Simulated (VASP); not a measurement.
# Fe (Fd-3m) in VASP: a series of runs

The runs below take Fe through single point, with PBE.

Program: VASP 6.6.1. These are calculated values, not measurements. Logs are shortened: lines on timing, memory, paths and dates and some standing lists are left out, and cuts for length are marked.

**1. The cell of the first run**

The structure is cubic, space group Fd-3m (No. 227). The conventional cell has a = 4.872 Å, b = 4.872 Å, c = 4.872 Å, α = 90.00°, β = 90.00°, γ = 90.00°. Fe (site symmetry -43m) has 4 Fe at 2.11 Å within 2.8 Å.

This isn't the form of Fe at room conditions, which is bcc.

**2. Single point, PBE, collinear spin, ferromagnetic start**

INCAR

```
PREC     = Accurate       # precision mode
ENCUT    = 600            # plane-wave cutoff, eV
EDIFF    = 1E-6           # SCF threshold, eV
ISMEAR   = -1             # smearing method
SIGMA    = 0.03           # smearing width, eV
LREAL    = False          # projectors in reciprocal space
LASPH    = True           # aspherical terms in the spheres
NELM     = 200            # most SCF steps
ALGO     = Normal         # electronic algorithm
ISIF     = 2              # what is computed and relaxed
LWAVE    = False          # write WAVECAR
LCHARG   = True           # write CHGCAR
ISPIN    = 2              # spin polarisation
MAGMOM   = 3 3            # initial moments
LORBIT   = 11             # projections on sites
LMAXMIX  = 4              # l up to which the mixer works
GGA      = PE             # functional
LELF     = True           # ELF
LVHAR    = True         
NBANDS   = 27             # bands
GGA_COMPAT= False
```

KPOINTS

```
Automatic mesh
0
Gamma
  13 13 13
```

POSCAR

```
Fe
1.0
    0.0000000000      2.4361501089      2.4361501089
    2.4361501089      0.0000000000      2.4361501089
    2.4361501089      2.4361501089      0.0000000000
Fe
2
Direct
    0.0000000000      0.0000000000      0.0000000000
    0.2500000000      0.2500000000      0.2500000000
```

Potentials or basis: VASP PAW PBE potentials, release 64 (Fe_sv).

Launch:

```
cat potpaw_PBE.64/Fe_sv/POTCAR > POTCAR
mpirun -np 1 vasp_std > vasp.out
```

OUTCAR:

```text
PREC = Accurate
   ENCUT = 600
   EDIFF = 1E-6
   ISMEAR = -1
   LREAL = False
   LASPH = True
   NELM = 200
   ISIF = 2
   ISPIN = 2
   LORBIT = 11
   GGA = PE

 ion  position               nearest neighbor table
   1  0.000  0.000  0.000-   2 2.11   2 2.11   2 2.11   2 2.11
   2  0.250  0.250  0.250-   1 2.11   1 2.11   1 2.11   1 2.11

  LATTYP: Found a face centered cubic cell.
 ALAT       =     4.8723002178

  Lattice vectors:

 A1 = (   0.0000000000,   2.4361501089,   2.4361501089)
 A2 = (   2.4361501089,   0.0000000000,   2.4361501089)
 A3 = (   2.4361501089,   2.4361501089,   0.0000000000)

Analysis of symmetry for initial positions (statically):
=====================================================================
 Subroutine PRICEL returns:
 Original cell was already a primitive cell.

 Routine SETGRP: Setting up the symmetry group for a
 face centered cubic supercell.

 Subroutine GETGRP returns: Found 48 space group operations
 (whereof 24 operations were pure point group operations)
 out of a pool of 48 trial point group operations.

The static configuration has the point symmetry T_d .
 The point group associated with its full space group is O_h .

Analysis of symmetry for dynamics (positions and initial velocities):
=====================================================================
 Subroutine PRICEL returns:
 Original cell was already a primitive cell.

 Routine SETGRP: Setting up the symmetry group for a
 face centered cubic supercell.

 Subroutine GETGRP returns: Found 48 space group operations
 (whereof 24 operations were pure point group operations)
 out of a pool of 48 trial point group operations.

The dynamic configuration has the point symmetry T_d .
 The point group associated with its full space group is O_h .

Analysis of structural, dynamic, and magnetic symmetry:
=====================================================================
 Subroutine PRICEL returns:
 Original cell was already a primitive cell.

 Routine SETGRP: Setting up the symmetry group for a
 face centered cubic supercell.

 Subroutine GETGRP returns: Found 48 space group operations
 (whereof 24 operations were pure point group operations)
 out of a pool of 48 trial point group operations.

The overall configuration has the point symmetry T_d .
 The point group associated with its full space group is O_h .

 Subroutine INISYM returns: Found 48 space group operations
[... 117 lines left out ...]
     AMIX_MAG =   1.60;   BMIX_MAG =  1.00
  volume/ion in A,a.u.               =      14.46        97.57
  Fermi-wavevector in a.u.,A,eV,Ry     =   1.693340  3.199948 39.013341  2.867400
  Thomas-Fermi vector in A             =   2.774763
   LORBIT       =     11    0 simple, 1 ext, 2 COOP (PROOUT), +10 PAW based schemes
   GGA     = PE    functional components
   LHFCALC =     F    Hartree Fock is set to
   AEXX    =    0.0000 exact exchange contribution
   IVDW    =     0    specifies the selected vdW correction
   LEPSILON=     F    determine dielectric tensor
   LRPA    =     F    only Hartree local field effects (RPA)
 spin polarized calculation
  energy-cutoff  :      600.00
  volume of cell :       28.92
 maximum number of plane-waves:       978
   NGX = 13   NGY = 13   NGZ = 13

 number of electron      31.9999985 magnetization       0.0007901

 number of electron      31.9999985 magnetization      -0.0000623

 Free energy of the ion-electron system (eV)
  ---------------------------------------------------
  ext. energy  EPLUGINS =         0.00000000
  ---------------------------------------------------
  free energy    TOTEN  =       -14.14529309 eV

  energy without entropy =      -14.13833475  energy(sigma->0) =      -14.14181392

 E-fermi :   8.5322     XC(G=0): -11.9778

 val. band max:        8.5237164473   @ k =   0.3846   0.3846   0.0000
 cond. band min:       8.5357599367   @ k =   0.3846   0.0000   0.0000
 fundamental gap:      0.0120434895
 Fermi energy:         8.5322382931

 spin component 1

 k-point     1 :       0.0000    0.0000    0.0000
  band No.  band energies     occupation
      1     -78.5712      1.00000
      2     -78.1750      1.00000
      3     -44.7654      1.00000
      4     -44.7654      1.00000
      5     -44.7654      1.00000
      6     -44.1689      1.00000
[... 709 lines left out ...]
     26      26.8068      0.00000
     27      28.5235      0.00000

 [... further k-points ...]

 spin component 2

 k-point     1 :       0.0000    0.0000    0.0000
  band No.  band energies     occupation
      1     -78.5712      1.00000
      2     -78.1751      1.00000
      3     -44.7654      1.00000
      4     -44.7654      1.00000
      5     -44.7654      1.00000
      6     -44.1689      1.00000
[... 709 lines left out ...]
     26      26.8067      0.00000
     27      28.5235      0.00000

 [... further k-points ...]

------------------------ aborting loop because EDIFF is reached ----------------------------------------

  FORCE on cell =-STRESS in cart. coord.  units (eV):
  Direction    XX          YY          ZZ          XY          YZ          ZX
  --------------------------------------------------------------------------------------
  -------------------------------------------------------------------------------------
  Total       -0.4603116     -0.4603116     -0.4603116     -0.0000000     -0.0000000      0.0000000
  in kB      -25.5047063    -25.5047063    -25.5047063     -0.0000000     -0.0000000      0.0000000
  external PRESSURE =     -25.5047063 kB  Pullay stress =       0.0000000 kB

 VOLUME and BASIS-vectors are now :
 -----------------------------------------------------------------------------
  energy-cutoff  :      600.00
  volume of cell :       28.92
      direct lattice vectors                 reciprocal lattice vectors
     0.000000000  2.436150109  2.436150109    -0.205241868  0.205241868  0.205241868
     2.436150109  0.000000000  2.436150109     0.205241868 -0.205241868  0.205241868
     2.436150109  2.436150109  0.000000000     0.205241868  0.205241868 -0.205241868

 POSITION                                       TOTAL-FORCE (eV/Angst)
 -----------------------------------------------------------------------------------
      0.00000      0.00000      0.00000         0.000000      0.000000     -0.000000
      1.21808      1.21808      1.21808        -0.000000     -0.000000      0.000000
 -----------------------------------------------------------------------------------
    total drift:                                0.000000      0.000000      0.000000

  FREE ENERGIE OF THE ION-ELECTRON SYSTEM (eV)
  ---------------------------------------------------
  free  energy   TOTEN  =       -14.1452930861 eV

  energy  without entropy=      -14.1383347512  energy(sigma->0) =      -14.14181392

 total charge

# of ion       s       p       d       tot
------------------------------------------
    1        2.238   6.015   5.657  13.911
    2        2.238   6.015   5.657  13.911
--------------------------------------------------
tot          4.476  12.031  11.314  27.821

 magnetization (x)

# of ion       s       p       d       tot
------------------------------------------
    1        0.000   0.000  -0.000   0.000
    2        0.000   0.000  -0.000   0.000
--------------------------------------------------
tot          0.000   0.000  -0.000   0.000
```

stdout:

```text
POSCAR found type information on POSCAR Fe
 POSCAR found :  1 types and       2 ions
 scaLAPACK will be used
 LDA part: xc-table for (Slater+PW92), standard interpolation
 POSCAR, INCAR and KPOINTS ok, starting setup
 FFT: planning ... GRIDC
 FFT: planning ... GRID_SOFT
 FFT: planning ... GRID
 WAVECAR not read
 entering main loop
```

Run time: 1.9 min. Hardware: 1 thread of Intel Xeon Platinum 8375C at 2.90GHz (Ice Lake), shared host; peak memory 0.24 GiB.

Results:

```yaml
Free_energy: -14.1453 eV
Pressure: -2.6 GPa
Band_gap_on_the_k_mesh: zero (filled and empty bands overlap)
Net_moment: 0.00 μB per cell
Valence_electrons_inside_the_program's_atomic_spheres: Fe 13.91
```

**3. Single point, PBE, collinear spin, ferromagnetic start**

INCAR

```
SYSTEM = Fe
PREC = Accurate ; ENCUT = 520
EDIFF = 1E-7 ; ISMEAR = -1
SIGMA = 0.28 ; LREAL = .False.
LASPH = .True. ; NELM = 150
ALGO = Normal ; ISIF = 2
LWAVE = .False. ; LCHARG = .False.
ISPIN = 2 ; MAGMOM = 3 3
LORBIT = 11 ; LMAXMIX = 4
GGA = PE ; NBANDS = 19
```

KPOINTS

```
Automatic mesh
0
Gamma
  13 13 13
  0 0 0
```

POSCAR is that of step 2.

Potentials or basis: VASP PAW PBE potentials, release 64 (Fe).

Launch:

```
cat potpaw_PBE.64/Fe/POTCAR > POTCAR
mpirun -np 1 vasp_std > vasp.out
```

OUTCAR:

```text
SYSTEM = Fe
   PREC = Accurate
   ENCUT = 520
   EDIFF = 1E-7
   ISMEAR = -1
   LREAL = .False.
   LASPH = .True.
   NELM = 150
   ISIF = 2
   ISPIN = 2
   LORBIT = 11
   GGA = PE

 ion  position               nearest neighbor table
   1  0.000  0.000  0.000-   2 2.11   2 2.11   2 2.11   2 2.11
   2  0.250  0.250  0.250-   1 2.11   1 2.11   1 2.11   1 2.11

  LATTYP: Found a face centered cubic cell.
 ALAT       =     4.8723002178

  Lattice vectors:

 A1 = (   0.0000000000,   2.4361501089,   2.4361501089)
 A2 = (   2.4361501089,   0.0000000000,   2.4361501089)
 A3 = (   2.4361501089,   2.4361501089,   0.0000000000)

Analysis of symmetry for initial positions (statically):
=====================================================================
 Subroutine PRICEL returns:
 Original cell was already a primitive cell.

 Routine SETGRP: Setting up the symmetry group for a
 face centered cubic supercell.

 Subroutine GETGRP returns: Found 48 space group operations
 (whereof 24 operations were pure point group operations)
 out of a pool of 48 trial point group operations.
[... 1248 lines left out ...]
     18      21.9775      0.00000
     19      23.6725      0.00000

 [... further k-points ...]

------------------------ aborting loop because EDIFF is reached ----------------------------------------

  FORCE on cell =-STRESS in cart. coord.  units (eV):
  Direction    XX          YY          ZZ          XY          YZ          ZX
  --------------------------------------------------------------------------------------
  -------------------------------------------------------------------------------------
  Total        0.1811085      0.1811085      0.1811085     -0.0000000     -0.0000000      0.0000000
  in kB       10.0347689     10.0347689     10.0347689     -0.0000000     -0.0000000      0.0000000
  external PRESSURE =      10.0347689 kB  Pullay stress =       0.0000000 kB

 VOLUME and BASIS-vectors are now :
 -----------------------------------------------------------------------------
  energy-cutoff  :      520.00
  volume of cell :       28.92
      direct lattice vectors                 reciprocal lattice vectors
     0.000000000  2.436150109  2.436150109    -0.205241868  0.205241868  0.205241868
     2.436150109  0.000000000  2.436150109     0.205241868 -0.205241868  0.205241868
     2.436150109  2.436150109  0.000000000     0.205241868  0.205241868 -0.205241868

 POSITION                                       TOTAL-FORCE (eV/Angst)
 -----------------------------------------------------------------------------------
      0.00000      0.00000      0.00000         0.000000      0.000000      0.000000
      1.21808      1.21808      1.21808        -0.000000     -0.000000     -0.000000
 -----------------------------------------------------------------------------------
    total drift:                                0.000000      0.000000      0.000000

  FREE ENERGIE OF THE ION-ELECTRON SYSTEM (eV)
  ---------------------------------------------------
  free  energy   TOTEN  =       -14.3251277213 eV

  energy  without entropy=      -13.6367270285  energy(sigma->0) =      -13.98092737

 total charge

# of ion       s       p       d       tot
------------------------------------------
    1        0.586   0.436   6.458   7.480
    2        0.586   0.436   6.458   7.480
--------------------------------------------------
tot          1.171   0.872  12.917  14.960

 magnetization (x)

# of ion       s       p       d       tot
------------------------------------------
    1       -0.000  -0.000   0.000   0.000
    2       -0.000  -0.000   0.000   0.000
--------------------------------------------------
tot         -0.000  -0.000   0.000   0.000
```

stdout:

```text
POSCAR found type information on POSCAR Fe
 POSCAR found :  1 types and       2 ions
 scaLAPACK will be used
 LDA part: xc-table for (Slater+PW92), standard interpolation
 POSCAR, INCAR and KPOINTS ok, starting setup
 FFT: planning ... GRIDC
 FFT: planning ... GRID_SOFT
 FFT: planning ... GRID
 WAVECAR not read
 entering main loop
```

Wall time 47 s (1 thread of Intel Xeon 6975P-C (Granite Rapids), shared host); peak memory 0.21 GiB.

Results:

- Free energy: -14.3251 eV
- Pressure: 1.0 GPa
- Band gap on the k mesh: zero (filled and empty bands overlap)
- Net moment: 0.00 μB per cell
- Valence electrons inside the program's atomic spheres: Fe 7.48

**4. Single point, PBE, collinear spin, ferromagnetic start**

INCAR

```
  ALGO = Normal
  EDIFF = 1E-6
  ENCUT = 520
  GGA = PE
  ISIF = 2
  ISMEAR = 1
  ISPIN = 2
  LASPH = True
  LCHARG = True
  LELF = True
  LMAXMIX = 4
  LORBIT = 11
  LREAL = False
  LVHAR = True
  LWAVE = False
  MAGMOM = 3 3
  NBANDS = 19
  NELM = 150
  PREC = Accurate
  SIGMA = 0.15
```

KPOINTS

```
k-points
0
Gamma
  13 13 13
```

POSCAR is that of step 3.

Potentials or basis: VASP PAW PBE potentials, release 64 (Fe).

Launch:

```
cat potpaw_PBE.64/Fe/POTCAR > POTCAR
mpirun -np 1 vasp_std > vasp.out
```

OUTCAR:

```text
EDIFF = 1E-6
   ENCUT = 520
   GGA = PE
   ISIF = 2
   ISMEAR = 1
   ISPIN = 2
   LASPH = True
   LORBIT = 11
   LREAL = False
   NELM = 150
   PREC = Accurate

 ion  position               nearest neighbor table
   1  0.000  0.000  0.000-   2 2.11   2 2.11   2 2.11   2 2.11
   2  0.250  0.250  0.250-   1 2.11   1 2.11   1 2.11   1 2.11

  LATTYP: Found a face centered cubic cell.
 ALAT       =     4.8723002178

  Lattice vectors:

 A1 = (   0.0000000000,   2.4361501089,   2.4361501089)
 A2 = (   2.4361501089,   0.0000000000,   2.4361501089)
 A3 = (   2.4361501089,   2.4361501089,   0.0000000000)

Analysis of symmetry for initial positions (statically):
=====================================================================
 Subroutine PRICEL returns:
 Original cell was already a primitive cell.

 Routine SETGRP: Setting up the symmetry group for a
 face centered cubic supercell.

 Subroutine GETGRP returns: Found 48 space group operations
 (whereof 24 operations were pure point group operations)
[... 731 lines left out ...]
      5       1.1632      1.00000
      6       1.1632      1.00000
[... 517 lines left out ...]
     18      21.9755      0.00000
     19      23.6697      0.00000

 [... further k-points ...]

------------------------ aborting loop because EDIFF is reached ----------------------------------------

  FORCE on cell =-STRESS in cart. coord.  units (eV):
  Direction    XX          YY          ZZ          XY          YZ          ZX
  --------------------------------------------------------------------------------------
  -------------------------------------------------------------------------------------
  Total       -0.2619247     -0.2619247     -0.2619247     -0.0000000      0.0000000      0.0000000
  in kB      -14.5125893    -14.5125893    -14.5125893     -0.0000000      0.0000000      0.0000000
  external PRESSURE =     -14.5125893 kB  Pullay stress =       0.0000000 kB

 VOLUME and BASIS-vectors are now :
 -----------------------------------------------------------------------------
  energy-cutoff  :      520.00
  volume of cell :       28.92
      direct lattice vectors                 reciprocal lattice vectors
     0.000000000  2.436150109  2.436150109    -0.205241868  0.205241868  0.205241868
     2.436150109  0.000000000  2.436150109     0.205241868 -0.205241868  0.205241868
     2.436150109  2.436150109  0.000000000     0.205241868  0.205241868 -0.205241868

 POSITION                                       TOTAL-FORCE (eV/Angst)
 -----------------------------------------------------------------------------------
      0.00000      0.00000      0.00000         0.000000      0.000000     -0.000000
      1.21808      1.21808      1.21808        -0.000000     -0.000000      0.000000
 -----------------------------------------------------------------------------------
    total drift:                                0.000000      0.000000      0.000000

  FREE ENERGIE OF THE ION-ELECTRON SYSTEM (eV)
  ---------------------------------------------------
  free  energy   TOTEN  =       -13.9921543352 eV

  energy  without entropy=      -13.9931359701  energy(sigma->0) =      -13.99248155

 total charge

# of ion       s       p       d       tot
------------------------------------------
    1        0.584   0.437   6.461   7.482
    2        0.584   0.437   6.461   7.482
--------------------------------------------------
tot          1.168   0.873  12.923  14.964

 magnetization (x)

# of ion       s       p       d       tot
------------------------------------------
    1       -0.000  -0.000   0.000   0.000
    2       -0.000  -0.000   0.000   0.000
--------------------------------------------------
tot         -0.000  -0.000   0.000   0.000
```

It took 43 s on 1 thread of Intel Xeon 6975P-C (Granite Rapids), shared host; peak memory 0.21 GiB.

Results:

```yaml
Free_energy: -13.9922 eV
Pressure: -1.5 GPa
Band_gap_on_the_k_mesh: zero (filled and empty bands overlap)
Net_moment: 0.00 μB per cell
Valence_electrons_inside_the_program's_atomic_spheres: Fe 7.48
```
